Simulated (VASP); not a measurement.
# Si (I4_1/amd) in VASP: a series of runs

Si is run at these levels: r2SCAN; tasks: electric field gradients.

Program: VASP 6.6.1. These are calculated values, not measurements. Logs are shortened: lines on timing, memory, paths and dates and some standing lists are left out, and cuts for length are marked.

## Step 1: The cell of the first run

The structure is tetragonal, space group I4_1/amd (No. 141). The conventional cell has a = 4.662 Å, b = 4.662 Å, c = 2.613 Å, α = 90.00°, β = 90.00°, γ = 90.00°. Si (site symmetry -4m2) has 10 Si at 2.42 to 3.05 Å within 3.2 Å.

## Step 2: Electric field gradients, r2SCAN (14.20 Å³/atom)

Input file POSCAR:

```
Si
1.0
   -2.3311717874      2.3311717874      1.3067311147
    2.3311717874     -2.3311717874      1.3067311147
    2.3311717874      2.3311717874     -1.3067311147
Si
2
Direct
    0.2500000000      0.7500000000      0.5000000000
    0.5000000000      0.5000000000      0.0000000000
```

Input file INCAR.step1:

```
SYSTEM = Si
PREC = Accurate
ENCUT = 520
ISMEAR = -1
SIGMA = 0.08
LREAL = .False.
LASPH = .True.
NELM = 60
NBANDS = 11
GGA = PE
ALGO = Normal
EDIFF = 1E-4
LWAVE = .True.
LCHARG = .False.
```

Input file INCAR.step2:

```
SYSTEM = Si
PREC = Accurate
ENCUT = 520
EDIFF = 1E-8
ISMEAR = -1
SIGMA = 0.08
LREAL = .False.
LASPH = .True.
NELM = 60
ALGO = Normal
ISIF = 2
LWAVE = .False.
LCHARG = .False.
METAGGA = R2SCAN
LMIXTAU = .True.
LEFG = .True.
NBANDS = 11
ISTART = 1
```

Input file KPOINTS:

```
Automatic mesh
0
Gamma
  16 16 16
  0 0 0
```

Potentials or basis: VASP PAW PBE potentials, release 64 (Si).

Command:

```console
$ cat potpaw_PBE.64/Si/POTCAR > POTCAR
$ cp INCAR.step1 INCAR
$ mpirun -np 1 vasp_std > vasp.out
$ cp INCAR.step2 INCAR
$ mpirun -np 1 vasp_std > vasp.out
```

OUTCAR:

```text
SYSTEM = Si
   PREC = Accurate
   ENCUT = 520
   EDIFF = 1E-8
   ISMEAR = -1
   LREAL = .False.
   LASPH = .True.
   NELM = 60
   ISIF = 2
   METAGGA = R2SCAN
   ISTART = 1

 ion  position               nearest neighbor table
   1  0.250  0.750  0.500-   2 2.42   2 2.42   2 2.42   2 2.42   2 3.05   2 3.05   2 3.05   2 3.05

   2  0.500  0.500  0.000-   1 2.42   1 2.42   1 2.42   1 2.42   1 3.05   1 3.05   1 3.05   1 3.05

  LATTYP: Found a body centered tetragonal cell.
 ALAT       =     4.6623435748
 C/A-ratio  =     0.5605468982

  Lattice vectors:

 A1 = (  -2.3311717874,   2.3311717874,   1.3067311147)
 A2 = (   2.3311717874,  -2.3311717874,   1.3067311147)
 A3 = (   2.3311717874,   2.3311717874,  -1.3067311147)

Analysis of symmetry for initial positions (statically):
=====================================================================
 Subroutine PRICEL returns:
 Original cell was already a primitive cell.

 Routine SETGRP: Setting up the symmetry group for a
 body centered tetragonal supercell.

 Subroutine GETGRP returns: Found 16 space group operations
 (whereof  8 operations were pure point group operations)
 out of a pool of 16 trial point group operations.

The static configuration has the point symmetry D_2d.
 The point group associated with its full space group is D_4h.

Analysis of symmetry for dynamics (positions and initial velocities):
=====================================================================
 Subroutine PRICEL returns:
 Original cell was already a primitive cell.

 Routine SETGRP: Setting up the symmetry group for a
 body centered tetragonal supercell.

 Subroutine GETGRP returns: Found 16 space group operations
 (whereof  8 operations were pure point group operations)
 out of a pool of 16 trial point group operations.

The dynamic configuration has the point symmetry D_2d.
 The point group associated with its full space group is D_4h.

 Subroutine INISYM returns: Found 16 space group operations
 (whereof  8 operations are pure point group operations),
 and found     1 'primitive' translations

----------------------------------------------------------------------------------------

                                     Primitive cell

  volume of cell :      28.4050

  direct lattice vectors                    reciprocal lattice vectors
    -2.331171787  2.331171787  1.306731115     0.000000000  0.214484408  0.382634189
     2.331171787 -2.331171787  1.306731115     0.214484408  0.000000000  0.382634189
     2.331171787  2.331171787 -1.306731115     0.214484408  0.214484408  0.000000000

  length of vectors
     3.546303711  3.546303711  3.546303711     0.438648474  0.438648474  0.303326758

  position of ions in fractional coordinates (direct lattice)
     0.250000000  0.750000000  0.500000000
     0.500000000  0.500000000  0.000000000

  ion indices of the primitive-cell ions
   primitive index   ion index
                 1           1
                 2           2

----------------------------------------------------------------------------------------

 KPOINTS: Automatic mesh

Automatic generation of k-mesh.
 Grid dimensions read from file:
 generate k-points for:   16   16   16

 Generating k-lattice:

  Cartesian coordinates                     Fractional coordinates (reciprocal lattice)
     0.000000000  0.013405275  0.023914637     0.062500000  0.000000000  0.000000000
     0.013405275  0.000000000  0.023914637     0.000000000  0.062500000  0.000000000
     0.013405275  0.013405275  0.000000000     0.000000000  0.000000000  0.062500000

  Length of vectors
     0.027415530  0.027415530  0.018957922

  Shift w.r.t. Gamma in fractional coordinates (k-lattice)
     0.000000000  0.000000000  0.000000000

 Subroutine IBZKPT returns following result:
 ===========================================

 Found    349 irreducible k-points:

 Following reciprocal coordinates:
            Coordinates               Weight
  0.000000  0.000000  0.000000      1.000000
  0.062500  0.000000  0.000000      8.000000
  0.125000  0.000000  0.000000      8.000000
  0.187500  0.000000 -0.000000      8.000000
  0.250000  0.000000  0.000000      8.000000
  0.312500  0.000000  0.000000      8.000000
[... 16 lines left out ...]
 -0.125000  0.062500  0.000000     16.000000
 -0.062500  0.062500  0.000000      4.000000
 [... further k-points ...]
   k-points           NKPTS =    349   k-points in BZ     NKDIM =    349   number of bands    NBANDS=     11
   number of dos      NEDOS =    301   number of ions     NIONS =      2
   total plane-waves  NPLWV =  21952
   dimension x,y,z NGX =    28 NGY =   28 NGZ =   28
   dimension x,y,z NGXF=    56 NGYF=   56 NGZF=   56
   ions per type =               2
   NGX,Y,Z   is equivalent  to a cutoff of  13.13, 13.13, 13.13 a.u.
   NGXF,Y,Z  is equivalent  to a cutoff of  26.25, 26.25, 26.25 a.u.
 SYSTEM =  Si
   PREC   = accura    normal or accurate (medium, high low for compatibility)
   ISTART =      1    job   : 0-new  1-cont  2-samecut
   ICHARG =      0    charge: 1-file 2-atom 10-const
   ISPIN  =      1    spin polarized calculation?
   LNONCOLLINEAR =      F non collinear calculations
   LSORBIT =      F    spin-orbit coupling
   LASPH  =      T    aspherical Exc in radial PAW
   ENCUT  =  520.0 eV  38.22 Ry    6.18 a.u.   6.59  6.59  6.59*2*pi/ulx,y,z
   NELM   =     60;   NELMIN=  2; NELMDL=  0     # of ELM steps
   EDIFF  = 0.1E-07   stopping-criterion for ELM
   LREAL  =      F    real-space projection
   EDIFFG = 0.1E-06   stopping-criterion for IOM
   NSW    =      0    number of steps for IOM
   IBRION =     -1    ionic relax: 0-MD 1-quasi-New 2-CG
   NFREE  =      0    steps in history (QN), initial steepest desc. (CG)
   ISIF   =      2    stress and relaxation
   ISYM   =      2    0-nonsym 1-usesym 2-fastsym
   POTIM  = 0.5000    time-step for ionic-motion
   TEBEG  =    0.0;   TEEND  =   0.0 temperature during run
   PSTRESS=    0.0 pullay stress
   NELECT =       8.0000    total number of electrons
   NUPDOWN=      -1.0000    fix difference up-down
   EMIN   =  10.00;   EMAX   =-10.00  energy-range for DOS
   EFERMI =   0.00;   METHOD = LEGACY
   ISMEAR =    -1;   SIGMA  =   0.08  broadening in eV -4-tet -1-fermi 0-gaus
   EFERMI_NEDOS =   21; number of points for ismear=-14 and -15
   IALGO  =     38    algorithm
   IMIX   =      4    mixing-type and parameters
     AMIX     =   0.40;   BMIX     =  1.00
     AMIX_MAG =   1.60;   BMIX_MAG =  1.00
  volume/ion in A,a.u.               =      14.20        95.84
  Fermi-wavevector in a.u.,A,eV,Ry     =   1.073099  2.027864 15.667681  1.151542
  Thomas-Fermi vector in A             =   2.208889
   LORBIT       =      0    0 simple, 1 ext, 2 COOP (PROOUT), +10 PAW based schemes
   METAGGA = R2SCAN    functional components
   LHFCALC =     F    Hartree Fock is set to
   AEXX    =    0.0000 exact exchange contribution
   IVDW    =     0    specifies the selected vdW correction
   LEPSILON=     F    determine dielectric tensor
   LRPA    =     F    only Hartree local field effects (RPA)
 non-spin polarized calculation
  energy-cutoff  :      520.00
  volume of cell :       28.40
 maximum number of plane-waves:       781
   NGX = 13   NGY = 13   NGZ = 13

 number of electron       8.0000000 magnetization

 Free energy of the ion-electron system (eV)
  ---------------------------------------------------
  ext. energy  EPLUGINS =         0.00000000
  ---------------------------------------------------
  free energy    TOTEN  =       -16.62682479 eV

  energy without entropy =      -16.61205361  energy(sigma->0) =      -16.61943920

 E-fermi :  10.0925     XC(G=0): -11.8109

 val. band max:       10.0919317131   @ k =   0.0625   0.0625   0.0625
 cond. band min:      10.0995938319   @ k =  -0.1250  -0.1250   0.0625
 fundamental gap:      0.0076621188
 Fermi energy:        10.0924608816

 k-point     1 :       0.0000    0.0000    0.0000
  band No.  band energies     occupation
      1      -5.0765      2.00000
      2       7.2951      2.00000
      3       7.2951      2.00000
      4       8.6093      2.00000
      5      11.6974      0.00000
      6      18.1894      0.00000
      7      20.2566      0.00000
      8      20.2566      0.00000
      9      20.3822      0.00000
     10      21.0406      0.00000
     11      22.0203      0.00000
[... 309 lines left out ...]
 k-point    24 :      -0.0625    0.0625    0.0000
  band No.  band energies     occupation
      1      -5.0218      2.00000
      2       6.4707      2.00000
      3       7.3444      2.00000
      4       9.1933      1.99997
      5      12.0722      0.00000
      6      17.5889      0.00000
      7      19.8323      0.00000
      8      20.3066      0.00000
      9      20.6858      0.00000
     10      21.1360      0.00000
     11      22.0236      0.00000

 [... further k-points ...]
[... 5 lines left out ...]
  --------------------------------------------------------------------------------------
  -------------------------------------------------------------------------------------
  Total        1.7935705      1.7935705      1.4342387      0.0000000      0.0000000      0.0000000
  in kB      101.1659248    101.1659248     80.8979004      0.0000000      0.0000000      0.0000000
  external PRESSURE =      94.4099167 kB  Pullay stress =       0.0000000 kB

 VOLUME and BASIS-vectors are now :
 -----------------------------------------------------------------------------
  energy-cutoff  :      520.00
  volume of cell :       28.40
      direct lattice vectors                 reciprocal lattice vectors
    -2.331171787  2.331171787  1.306731115     0.000000000  0.214484408  0.382634189
     2.331171787 -2.331171787  1.306731115     0.214484408  0.000000000  0.382634189
     2.331171787  2.331171787 -1.306731115     0.214484408  0.214484408  0.000000000

 POSITION                                       TOTAL-FORCE (eV/Angst)
 -----------------------------------------------------------------------------------
      2.33117      0.00000      0.65337        -0.000000      0.000000     -0.000000
      0.00000      0.00000      1.30673         0.000000     -0.000000      0.000000
 -----------------------------------------------------------------------------------
    total drift:                                0.000000      0.000000      0.000000

  FREE ENERGIE OF THE ION-ELECTRON SYSTEM (eV)
  ---------------------------------------------------
  free  energy   TOTEN  =       -16.6268247860 eV

  energy  without entropy=      -16.6120536112  energy(sigma->0) =      -16.61943920

 Electric field gradients (V/A^2)
---------------------------------------------------------------------
 ion       V_xx      V_yy      V_zz      V_xy      V_xz      V_yz
---------------------------------------------------------------------
   1     -10.994   -10.994    21.988    -0.000    -0.000    -0.000
   2     -10.994   -10.994    21.988    -0.000    -0.000    -0.000
---------------------------------------------------------------------

 Electric field gradients after diagonalization (V/A^2)
 (convention: |V_zz| > |V_xx| > |V_yy|)
----------------------------------------------------------------------
 ion       V_xx      V_yy      V_zz     asymmetry (V_yy - V_xx)/ V_zz
----------------------------------------------------------------------
   1     -10.994   -10.994    21.988       0.000
   2     -10.994   -10.994    21.988       0.000
----------------------------------------------------------------------

           NMR quadrupolar parameters

 Cq : quadrupolar parameter    Cq=e*Q*V_zz/h
 eta: asymmetry parameters     (V_yy - V_xx)/ V_zz
 Q  : nuclear electric quadrupole moment in mb (millibarn)
----------------------------------------------------------------------
 ion       Cq(MHz)       eta       Q (mb)
----------------------------------------------------------------------
   1       0.053       0.000       1.000
   2       0.053       0.000       1.000
----------------------------------------------------------------------
```

Run time: 5.1 min. Hardware: 1 thread of Intel Xeon 6975P-C (Granite Rapids), shared host; peak memory 0.22 GiB.

Results:

```yaml
Free_energy: -16.6268 eV
Pressure: 9.4 GPa
Band_gap_on_the_k_mesh: zero (bands 4 and 5 overlap by 7.11 eV)
Largest_electric_field_gradient_by_atom: Si +22.0 V/Å²
```

Levels at points of the mesh, in eV from the Fermi level:
```tsv
k point	band 1	band 2	band 3	band 4	band 5	band 6	band 7	band 8
(0.00, 0.00, 0.00)	-15.17	-2.80	-2.80	-1.48	1.60	8.10	10.16	10.16
(0.50, 0.00, 0.00)	-8.31	-7.62	-2.39	-2.08	-1.38	1.01	5.20	6.05
(0.50, 0.50, 0.00)	-11.70	-11.70	0.33	0.33	3.16	3.16	9.14	9.14
(0.50, 0.50, 0.50)	-8.88	-8.88	-7.61	-7.61	6.03	6.03	15.06	15.06
```

Electric field gradients, principal values (V/Å²):
| atom | least | middle | greatest (by size) |
| --- | --- | --- | --- |
| 1 Si | -10.994 | -10.994 | 21.988 |
| 2 Si | -10.994 | -10.994 | 21.988 |

Caveat: the cell stands under pressure; without QUAD_EFG the Cq values of the log hold for a quadrupole moment of 1 mb, not for the nuclei; the PAW data sets were made with another functional, which shifts forces and pressure a little.

(Part 1 of 4 ends here.)

The gap in the log of VASP goes by the Fermi energy; the results here count the filled bands.